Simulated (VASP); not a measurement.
Crystal: Na.

```
CELL_PARAMETERS angstrom
3.76700 0.00000 0.00000
-1.88350 3.26232 0.00000
0.00000 0.00000 6.15400
ATOMIC_POSITIONS crystal
Na 0.33333 0.66667 0.25000
Na 0.66667 0.33333 0.75000
```

This isn't the form of Na at room conditions, which is bcc.

| Quantity | Value |
| --- | --- |
| Program | VASP 6.6.1 |
| Task | relaxation of cell and atoms |
| Functional | LDA |
| Potentials or basis | VASP PAW LDA potentials, release 64 (Na_pv) |
| Cutoff | 500 eV |
| k mesh | 9 × 9 × 5 |
| Occupations | methfessel-paxton, width 0.15 eV |
| Spin | no spin polarisation |

At the start: pressure -1.0 GPa; volume 37.81 Å³/atom.

Task: How do energy, volume and symmetry change on relaxing?

Result: Over 7 steps the energy falls by 17.3 meV/atom and the volume is 33.23 Å³/atom (-12.1 %); space group P6_3/mmc (No. 194, to 0.1 Å) before and after.

Step by step:
```csv
step,energy change (eV),largest force (eV/Å),pressure (GPa),volume (Å³)
1,0.0000,0.0000,-0.95,75.63
2,-0.0144,0.0000,-0.76,73.19
3,-0.0343,0.0000,0.03,66.19
4,-0.0342,0.0000,0.08,66.01
5,-0.0345,0.0000,0.08,66.09
6,-0.0345,0.0000,0.07,66.18
7,-0.0346,0.0000,0.00,66.46
```

Final structure:
```
Na
1.0
     3.55945    0.00000    0.00000
    -1.77972    3.08257    0.00000
     0.00000    0.00000    6.05691
Na
2
Cartesian
  0.0000 2.0550 1.5142
  1.7797 1.0275 4.5427
```

Cost: the LDA cell relaxation behind this (2 atoms in its input) took 71 s of wall time on one MPI rank of Intel Xeon (Emerald Rapids). Command: `mpirun -np 1 vasp_std > vasp.out`. The host was shared, so the time is rough.
